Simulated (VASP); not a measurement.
A run of VASP 6.6.1 is set up as follows.

The input POSCAR:

```
BAs
1.0
    0.0000000000      2.3885000000      2.3885000000
    2.3885000000      0.0000000000      2.3885000000
    2.3885000000      2.3885000000      0.0000000000
B As
1 1
Direct
    0.0000000000      0.0000000000      0.0000000000
    0.2290663596      0.2709336404      0.2290663596
```

File INCAR.step1:

```
  PREC = Accurate
  ENCUT = 550
  ISMEAR = 0
  SIGMA = 0.01
  LREAL = F
  LASPH = T
  NELM = 120
  NBANDS = 11
  GGA = PE
  ALGO = Normal
  EDIFF = 1E-5
  LWAVE = T
  LCHARG = F
  GGA_COMPAT = F
```

Contents of INCAR.step2:

```
  PREC = Accurate
  ENCUT = 550
  EDIFF = 1E-6
  ISMEAR = 0
  SIGMA = 0.01
  LREAL = F
  LASPH = T
  NELM = 120
  ALGO = Normal
  ISIF = 2
  LWAVE = F
  LCHARG = F
  METAGGA = R2SCAN
  LMIXTAU = T
  NBANDS = 11
  ISTART = 1
  GGA_COMPAT = F
```

Contents of KPOINTS:

```
regular mesh
0
Gamma
  6 6 6
```

Potentials or basis: VASP PAW PBE potentials, release 64 (B, As).

Command:

```console
$ cat potpaw_PBE.64/B/POTCAR potpaw_PBE.64/As/POTCAR > POTCAR
$ cp INCAR.step1 INCAR
$ mpirun -np 1 vasp_std > vasp.out
$ cp INCAR.step2 INCAR
$ mpirun -np 1 vasp_std > vasp.out
```

**Question.** Estimate the pressure.

**Answer.** 1.6 GPa.

**Question.** What does it give for the largest force?

**Answer.** 1.711 eV/Å.

**Question.** Predict the band gap on the k mesh.

**Answer.** 0.57 eV, indirect (least direct gap 2.13 eV).

Stress tensor (GPa, compression positive):
```
1.88 0.00 4.05
0.00 1.01 0.00
4.05 0.00 1.88
```

Caveat: the PAW data sets were made with another functional, which shifts forces and pressure a little. r2SCAN opens gaps a little over a GGA but as a rule still falls short of measured ones.

Time and hardware: the r2SCAN single point behind this (2 atoms in its input) took 61 s (wall time) on one MPI rank of Intel Xeon 8259CL. The host was shared, so the time is rough.
